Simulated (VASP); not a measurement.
Input of a VASP 6.6.1 run:

INCAR

```
PREC = Accurate
ENCUT = 600
EDIFF = 1E-6
ISMEAR = 0
SIGMA = 0.05
LREAL = F
LASPH = T
NELM = 200
ALGO = Normal
ISIF = 2
LWAVE = F
LCHARG = F
LNONCOLLINEAR = T
MAGMOM = 0 0 0 0 0 0 0 0 0
LORBIT = 11
LSORBIT = T
GGA_COMPAT = F
LORBMOM = T
GGA = PE
NBANDS = 37
```

KPOINTS

```
Automatic mesh
0
Gamma
  8 8 8
```

POSCAR

```
CaF2
1.0
    0.0000000000      2.7554753924      2.7554753924
    2.7554753924      0.0000000000      2.7554753924
    2.7554753924      2.7554753924      0.0000000000
Ca F
1 2
Direct
    0.0000000000      0.0000000000      0.0000000000
    0.2500000000      0.2500000000      0.2500000000
    0.7590728446      0.7409271554      0.7590728446
```

Potentials or basis: VASP PAW PBE potentials, release 64 (Ca_sv, F).

The run is started by

```sh
$ cat potpaw_PBE.64/Ca_sv/POTCAR potpaw_PBE.64/F/POTCAR > POTCAR
$ mpirun -np 1 vasp_ncl > vasp.out
```

Task: Predict the net moment.

Result: 0.00 μB per cell.

Task: Estimate the largest force.

Result: 0.216 eV/Å.

Stress tensor (GPa, compression positive):
```
0.17 0.00 0.41
0.00 0.23 0.00
0.41 0.00 0.17
```

Caveat: the cell differs from its parent crystal (atom 3 (F) moved 0.05 Å along y).

Timing: a run of the PBE single point with spin-orbit coupling behind this (3 atoms in its input) took 4.2 min on one MPI rank of Intel Xeon 6975P-C (Granite Rapids). The host was shared, so the time is rough.
